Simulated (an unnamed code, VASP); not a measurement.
**One calculation of AlP, two programs**

```xyz
2
Lattice="0.0000 2.7393 2.7842 2.7393 0.0000 2.7842 2.7393 2.7393 0.0000" Properties=species:S:1:pos:R:3 pbc="T T T"
Al    0.0000    0.0000    0.0000
P     1.3696    1.3696    1.3921
```

Change from the starting cell: uniaxial_z strain +1.6%.

Alike in both runs: task single point; functional HSE06; k mesh 6 × 6 × 6; no spin polarisation.

|  | VASP | unnamed code |
| --- | --- | --- |
| version | VASP 6.6.1 | unnamed code |
| potentials or method | VASP PAW PBE potentials, release 64 (Al, P) | plane waves, PAW |
| plane-wave cutoff (eV) | 400 | 420 |
| occupations | gaussian, width 0.01 eV | fixed |
| valence electrons in the cell | 8 | 8 |

The unnamed code gave:

```
gap on the k mesh at the Fermi level (eV)                     : 2.26
pressure (GPa)                                                : -1.5
traceless stress, the component that is largest in VASP (GPa) : -0.80
```

Question: Which values does VASP return?

Answer: gap on the k mesh at the Fermi level (eV): 2.26; pressure (GPa): -1.8; traceless stress, the component that is largest in VASP (GPa): -0.80.

The unnamed code's warnings: stress exchange threshold loose, stress scf threshold loose.

Run times:

- unnamed code: 18 s of wall time on 4 threads of an Intel Xeon Platinum 8488C (Sapphire Rapids), started by `dft run input.yaml --threads 4 --pin off --max-ram 4608MiB --backend cpu --events-out ev --progress --plain --runs-dir out`.

Each time is that of a single run on a host shared with other jobs, which can slow it. A time includes anything else that the run computed. The unnamed code was a development build.
